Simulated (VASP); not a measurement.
# Li2Rh (Fddd) in VASP: further runs

Li2Rh is run at these levels: PBE; tasks: single point, relaxation of cell and atoms.

Everything below comes from runs of VASP 6.6.1. Logs are shortened: lines on timing, memory, paths and dates and some standing lists are left out, and cuts for length are marked.

## 1. The cell of the first run

It takes space group Fddd (No. 70, orthorhombic). Conventional cell: a = 4.446 Å, b = 7.672 Å, c = 7.940 Å, α = 90.00°, β = 90.00°, γ = 90.00°. Li (site symmetry 2) has 5 Rh at 2.36 to 2.57 Å and 9 Li at 2.36 to 2.98 Å within 3.1 Å. Rh (site symmetry 222) has 10 Li at 2.36 to 2.57 Å and 4 Rh at 2.98 Å within 3.1 Å.

## 2. Single point, PBE

INCAR reads:

```
ALGO = Normal
EDIFF = 1E-6
ENCUT = 520
GGA = PE
ISIF = 2
ISMEAR = 0
LASPH = T
LCHARG = F
LREAL = F
LWAVE = F
NBANDS = 30
NELM = 60
PREC = Accurate
SIGMA = 0.1
```

KPOINTS reads:

```
k-points
0
Gamma
  6 6 6
```

POSCAR reads:

```
Li2Rh
1.0
    0.0000000000      3.8360890598      3.9697653056
    2.2231244636      0.0000000000      3.9697653056
    2.2231244636      3.8360890598      0.0000000000
Li Rh
4 2
Direct
    0.0830000000      0.4170000000      0.0830000000
    0.4170000000      0.0830000000      0.4170000000
    0.1670000000      0.8330000000      0.1670000000
    0.8330000000      0.1670000000      0.8330000000
    0.7500000000      0.7500000000      0.7500000000
    0.5000000000      0.5000000000      0.5000000000
```

Potentials or basis: VASP PAW PBE potentials, release 64 (Li_sv, Rh_pv).

On the command line:

```bash
cat potpaw_PBE.64/Li_sv/POTCAR potpaw_PBE.64/Rh_pv/POTCAR > POTCAR
mpirun -np 1 vasp_std > vasp.out
```

OUTCAR:

```text
EDIFF = 1E-6
   ENCUT = 520
   GGA = PE
   ISIF = 2
   ISMEAR = 0
   LASPH = T
   LREAL = F
   NELM = 60
   PREC = Accurate

 ion  position               nearest neighbor table
   1  0.083  0.417  0.083-   6 2.36   6 2.36   3 2.36   3 2.36   5 2.55   2 2.56   2 2.56   2 2.56
                             5 2.57   5 2.57
   2  0.417  0.083  0.417-   6 2.36   6 2.36   4 2.36   4 2.36   5 2.55   1 2.56   1 2.56   1 2.56
                             5 2.57   5 2.57
   3  0.167  0.833  0.167-   5 2.36   5 2.36   1 2.36   1 2.36   6 2.55   4 2.56   4 2.56   4 2.56
                             6 2.57   6 2.57
   4  0.833  0.167  0.833-   5 2.36   5 2.36   2 2.36   2 2.36   6 2.55   3 2.56   3 2.56   3 2.56
                             6 2.57   6 2.57
   5  0.750  0.750  0.750-   4 2.36   3 2.36   4 2.36   3 2.36   1 2.55   2 2.55   2 2.57   2 2.57
                             1 2.57   1 2.57   6 2.98   6 2.98   6 2.98   6 2.98
   6  0.500  0.500  0.500-   1 2.36   2 2.36   1 2.36   2 2.36   3 2.55   4 2.55   3 2.57   3 2.57
                             4 2.57   4 2.57   5 2.98   5 2.98   5 2.98   5 2.98

  LATTYP: Found a face centered orthorhombic cell.
 ALAT       =     4.4462489272
 B/A-ratio  =     1.7255394930
 C/A-ratio  =     1.7856693904

  Lattice vectors:

 A1 = (   0.0000000000,   3.8360890598,   3.9697653056)
 A2 = (   2.2231244636,   0.0000000000,   3.9697653056)
 A3 = (   2.2231244636,   3.8360890598,   0.0000000000)

Analysis of symmetry for initial positions (statically):
=====================================================================
 Subroutine PRICEL returns:
 Original cell was already a primitive cell.

 Routine SETGRP: Setting up the symmetry group for a
 face centered orthorhombic supercell.

 Subroutine GETGRP returns: Found  8 space group operations
 (whereof  4 operations were pure point group operations)
 out of a pool of  8 trial point group operations.

The static configuration has the point symmetry D_2 .
 The point group associated with its full space group is D_2h.

Analysis of symmetry for dynamics (positions and initial velocities):
=====================================================================
 Subroutine PRICEL returns:
 Original cell was already a primitive cell.

 Routine SETGRP: Setting up the symmetry group for a
 face centered orthorhombic supercell.

 Subroutine GETGRP returns: Found  8 space group operations
 (whereof  4 operations were pure point group operations)
 out of a pool of  8 trial point group operations.

The dynamic configuration has the point symmetry D_2 .
 The point group associated with its full space group is D_2h.

 Subroutine INISYM returns: Found  8 space group operations
 (whereof  4 operations are pure point group operations),
 and found     1 'primitive' translations

----------------------------------------------------------------------------------------

                                     Primitive cell

  volume of cell :      67.7091

  direct lattice vectors                    reciprocal lattice vectors
     0.000000000  3.836089060  3.969765306    -0.224908685  0.130341082  0.125952030
     2.223124464  0.000000000  3.969765306     0.224908685 -0.130341082  0.125952030
     2.223124464  3.836089060  0.000000000     0.224908685  0.130341082 -0.125952030

  length of vectors
     5.520381858  4.549870214  4.433718716     0.288853991  0.288853991  0.288853991

  position of ions in fractional coordinates (direct lattice)
     0.083000000  0.417000000  0.083000000
     0.417000000  0.083000000  0.417000000
     0.167000000  0.833000000  0.167000000
     0.833000000  0.167000000  0.833000000
     0.750000000  0.750000000  0.750000000
     0.500000000  0.500000000  0.500000000

  ion indices of the primitive-cell ions
   primitive index   ion index
                 1           1
                 2           2
                 3           3
                 4           4
                 5           5
                 6           6

----------------------------------------------------------------------------------------

 KPOINTS: k-points

Automatic generation of k-mesh.
 Grid dimensions read from file:
 generate k-points for:    6    6    6

 Generating k-lattice:

  Cartesian coordinates                     Fractional coordinates (reciprocal lattice)
    -0.037484781  0.021723514  0.020992005     0.166666667  0.000000000  0.000000000
     0.037484781 -0.021723514  0.020992005     0.000000000  0.166666667  0.000000000
     0.037484781  0.021723514 -0.020992005     0.000000000  0.000000000  0.166666667

  Length of vectors
     0.048142332  0.048142332  0.048142332

  Shift w.r.t. Gamma in fractional coordinates (k-lattice)
     0.000000000  0.000000000  0.000000000

 Subroutine IBZKPT returns following result:
 ===========================================

 Found     46 irreducible k-points:

 Following reciprocal coordinates:
            Coordinates               Weight
  0.000000  0.000000  0.000000      1.000000
  0.166667  0.000000  0.000000      8.000000
  0.333333  0.000000  0.000000      8.000000
  0.500000  0.000000  0.000000      4.000000
  0.166667  0.166667  0.000000      2.000000
  0.333333  0.166667 -0.000000      8.000000
[... 16 lines left out ...]
 -0.166667  0.166667  0.166667      8.000000
  0.500000  0.333333  0.166667      4.000000
 [... further k-points ...]
   k-points           NKPTS =     46   k-points in BZ     NKDIM =     46   number of bands    NBANDS=     30
   number of dos      NEDOS =    301   number of ions     NIONS =      6
   total plane-waves  NPLWV =  54432
   dimension x,y,z NGX =    42 NGY =   36 NGZ =   36
   dimension x,y,z NGXF=    84 NGYF=   72 NGZF=   72
   ions per type =               4   2
   NGX,Y,Z   is equivalent  to a cutoff of  12.65, 13.15, 13.50 a.u.
   NGXF,Y,Z  is equivalent  to a cutoff of  25.30, 26.31, 27.00 a.u.
 SYSTEM =  unknown system
   PREC   = accura    normal or accurate (medium, high low for compatibility)
   ISTART =      0    job   : 0-new  1-cont  2-samecut
   ICHARG =      2    charge: 1-file 2-atom 10-const
   ISPIN  =      1    spin polarized calculation?
   LNONCOLLINEAR =      F non collinear calculations
   LSORBIT =      F    spin-orbit coupling
   LASPH  =      T    aspherical Exc in radial PAW
   ENCUT  =  520.0 eV  38.22 Ry    6.18 a.u.  10.26  8.46  8.24*2*pi/ulx,y,z
   NELM   =     60;   NELMIN=  2; NELMDL= -5     # of ELM steps
   EDIFF  = 0.1E-05   stopping-criterion for ELM
   LREAL  =      F    real-space projection
   EDIFFG = 0.1E-04   stopping-criterion for IOM
   NSW    =      0    number of steps for IOM
   IBRION =     -1    ionic relax: 0-MD 1-quasi-New 2-CG
   NFREE  =      0    steps in history (QN), initial steepest desc. (CG)
   ISIF   =      2    stress and relaxation
   ISYM   =      2    0-nonsym 1-usesym 2-fastsym
   POTIM  = 0.5000    time-step for ionic-motion
   TEBEG  =    0.0;   TEEND  =   0.0 temperature during run
   PSTRESS=    0.0 pullay stress
   NELECT =      42.0000    total number of electrons
   NUPDOWN=      -1.0000    fix difference up-down
   EMIN   =  10.00;   EMAX   =-10.00  energy-range for DOS
   EFERMI =   0.00;   METHOD = LEGACY
   ISMEAR =     0;   SIGMA  =   0.10  broadening in eV -4-tet -1-fermi 0-gaus
   EFERMI_NEDOS =   21; number of points for ismear=-14 and -15
   IALGO  =     38    algorithm
   IMIX   =      4    mixing-type and parameters
     AMIX     =   0.40;   BMIX     =  1.00
     AMIX_MAG =   1.60;   BMIX_MAG =  1.00
  volume/ion in A,a.u.               =      11.28        76.15
  Fermi-wavevector in a.u.,A,eV,Ry     =   1.396182  2.638402 26.522182  1.949325
  Thomas-Fermi vector in A             =   2.519562
   LORBIT       =      0    0 simple, 1 ext, 2 COOP (PROOUT), +10 PAW based schemes
   GGA     = PE    functional components
   LHFCALC =     F    Hartree Fock is set to
   AEXX    =    0.0000 exact exchange contribution
   IVDW    =     0    specifies the selected vdW correction
   LEPSILON=     F    determine dielectric tensor
   LRPA    =     F    only Hartree local field effects (RPA)
 non-spin polarized calculation
 Gauss-broadening in eV      SIGMA  =   0.10
  energy-cutoff  :      520.00
  volume of cell :       67.71
 maximum number of plane-waves:      1846
 NGX is ok and might be reduce to    42

 number of electron      41.9999997 magnetization

 Free energy of the ion-electron system (eV)
  ---------------------------------------------------
  ext. energy  EPLUGINS =         0.00000000
  ---------------------------------------------------
  free energy    TOTEN  =       -21.60272252 eV

  energy without entropy =      -21.58251679  energy(sigma->0) =      -21.59261966

 E-fermi :   5.9215     XC(G=0): -10.9943

 val. band max:        5.9053463070   @ k =  -0.3333  -0.0000   0.3333
 cond. band min:       5.9361311438   @ k =  -0.3333   0.3333   0.0000
 fundamental gap:      0.0307848368
 Fermi energy:         5.9215250963

 k-point     1 :       0.0000    0.0000    0.0000
  band No.  band energies     occupation
      1     -39.3458      2.00000
      2     -39.2953      2.00000
      3     -39.2355      2.00000
      4     -39.2094      2.00000
      5     -39.1964      2.00000
      6     -39.1924      2.00000
[... 22 lines left out ...]
     29      13.7269      0.00000
     30      14.4939      0.00000

 k-point     2 :       0.1667    0.0000    0.0000
  band No.  band energies     occupation
      1     -39.3541      2.00000
      2     -39.2936      2.00000
      3     -39.2624      2.00000
      4     -39.2161      2.00000
      5     -39.2099      2.00000
      6     -39.1895      2.00000
[... 22 lines left out ...]
     29      15.0068      0.00000
     30      15.8932      0.00000

 k-point     3 :       0.3333    0.0000    0.0000
  band No.  band energies     occupation
      1     -39.3710      2.00000
      2     -39.3400      2.00000
      3     -39.2665      2.00000
      4     -39.2211      2.00000
      5     -39.2158      2.00000
      6     -39.1890      2.00000
[... 22 lines left out ...]
     29      16.1769      0.00000
     30      16.7175      0.00000

 k-point     4 :       0.5000    0.0000    0.0000
  band No.  band energies     occupation
      1     -39.3761      2.00000
      2     -39.3713      2.00000
      3     -39.2611      2.00000
      4     -39.2230      2.00000
      5     -39.2049      2.00000
      6     -39.1998      2.00000
[... 22 lines left out ...]
     29      16.8557      0.00000
     30      17.7427      0.00000

 k-point     5 :       0.1667    0.1667    0.0000
  band No.  band energies     occupation
      1     -39.3579      2.00000
      2     -39.2879      2.00000
      3     -39.2730      2.00000
      4     -39.2343      2.00000
      5     -39.2014      2.00000
      6     -39.1810      2.00000
[... 22 lines left out ...]
     29      14.3682      0.00000
     30      15.2154      0.00000
[... 526 lines left out ...]
     29      16.0010      0.00000
     30      16.5924      0.00000

 k-point    22 :      -0.3333    0.1667    0.1667
  band No.  band energies     occupation
      1     -39.3948      2.00000
      2     -39.3775      2.00000
      3     -39.2490      2.00000
      4     -39.2406      2.00000
      5     -39.2036      2.00000
      6     -39.1921      2.00000
[... 22 lines left out ...]
     29      16.8741      0.00000
     30      18.2203      0.00000

 k-point    23 :      -0.1667    0.1667    0.1667
  band No.  band energies     occupation
      1     -39.3909      2.00000
      2     -39.3454      2.00000
      3     -39.2657      2.00000
      4     -39.2411      2.00000
      5     -39.2106      2.00000
      6     -39.1883      2.00000
[... 22 lines left out ...]
     29      15.7828      0.00000
     30      18.6001      0.00000

 k-point    24 :       0.5000    0.3333    0.1667
  band No.  band energies     occupation
      1     -39.3893      2.00000
      2     -39.3581      2.00000
      3     -39.2608      2.00000
      4     -39.2437      2.00000
      5     -39.2106      2.00000
      6     -39.1837      2.00000
[... 22 lines left out ...]
     29      15.1128      0.00000
     30      15.8949      0.00000

 [... further k-points ...]

------------------------ aborting loop because EDIFF is reached ----------------------------------------

  FORCE on cell =-STRESS in cart. coord.  units (eV):
  Direction    XX          YY          ZZ          XY          YZ          ZX
  --------------------------------------------------------------------------------------
  -------------------------------------------------------------------------------------
  Total        5.4648978      2.1564280      8.3570160      0.0000000      0.0000000      0.0000000
  in kB      129.3139379     51.0267915    197.7491054      0.0000000      0.0000000      0.0000000
  external PRESSURE =     126.0299449 kB  Pullay stress =       0.0000000 kB

 VOLUME and BASIS-vectors are now :
 -----------------------------------------------------------------------------
  energy-cutoff  :      520.00
  volume of cell :       67.71
      direct lattice vectors                 reciprocal lattice vectors
     0.000000000  3.836089060  3.969765306    -0.224908685  0.130341082  0.125952030
     2.223124464  0.000000000  3.969765306     0.224908685 -0.130341082  0.125952030
     2.223124464  3.836089060  0.000000000     0.224908685  0.130341082 -0.125952030

 POSITION                                       TOTAL-FORCE (eV/Angst)
 -----------------------------------------------------------------------------------
      1.11156      0.63679      1.98488        -0.000000      0.075422     -0.000000
      1.11156      3.19930      1.98488        -0.000000     -0.075422     -0.000000
      2.22312      1.28125      3.96977         0.000000     -0.075422      0.000000
      2.22312      6.39092      3.96977         0.000000      0.075422      0.000000
      3.33469      5.75413      5.95465        -0.000000      0.000000      0.000000
      2.22312      3.83609      3.96977         0.000000     -0.000000      0.000000
 -----------------------------------------------------------------------------------
    total drift:                               -0.000000     -0.000000      0.000000

  FREE ENERGIE OF THE ION-ELECTRON SYSTEM (eV)
  ---------------------------------------------------
  free  energy   TOTEN  =       -21.6027225224 eV

  energy  without entropy=      -21.5825167883  energy(sigma->0) =      -21.59261966
```

Run time: 72 s. Hardware: 1 thread of AMD EPYC 9R45 (Zen 5), shared host; peak memory 0.22 GiB.

Results:

- Free energy: -21.6027 eV
- Largest force: 0.075 eV/Å
- Band gap on the k mesh: zero (bands 21 and 22 overlap by 0.47 eV)

Forces in eV/Å, atoms in the order of the input:
```
Li   0.000  0.075  0.000
Li   0.000 -0.075  0.000
Li   0.000 -0.075  0.000
Li   0.000  0.075  0.000
Rh   0.000  0.000  0.000
Rh   0.000  0.000  0.000
```

Levels at points of the mesh, in eV from the Fermi level:
```csv
k point,band 19,band 20,band 21,band 22,band 23,band 24
"(0.00, 0.00, 0.00)",-1.28,-0.29,0.04,1.40,4.23,4.92
"(0.50, 0.00, 0.00)",-1.01,-0.83,-0.24,-0.14,1.68,2.79
"(0.50, 0.50, 0.00)",-0.46,-0.46,-0.12,-0.12,4.18,4.18
"(0.50, 0.00, 0.50)",-0.62,-0.62,0.11,0.11,1.74,1.74
"(0.00, 0.50, 0.50)",-1.19,-1.19,0.28,0.28,1.19,1.19
```

Caveat: the cutoff is under 1.25 times the usual one of these potentials, so pressure, stress and relaxed cells hold a basis-set (Pulay) error.

[end of part 1 of 2]

The gap in the log of VASP goes by the Fermi energy; the results here count the filled bands.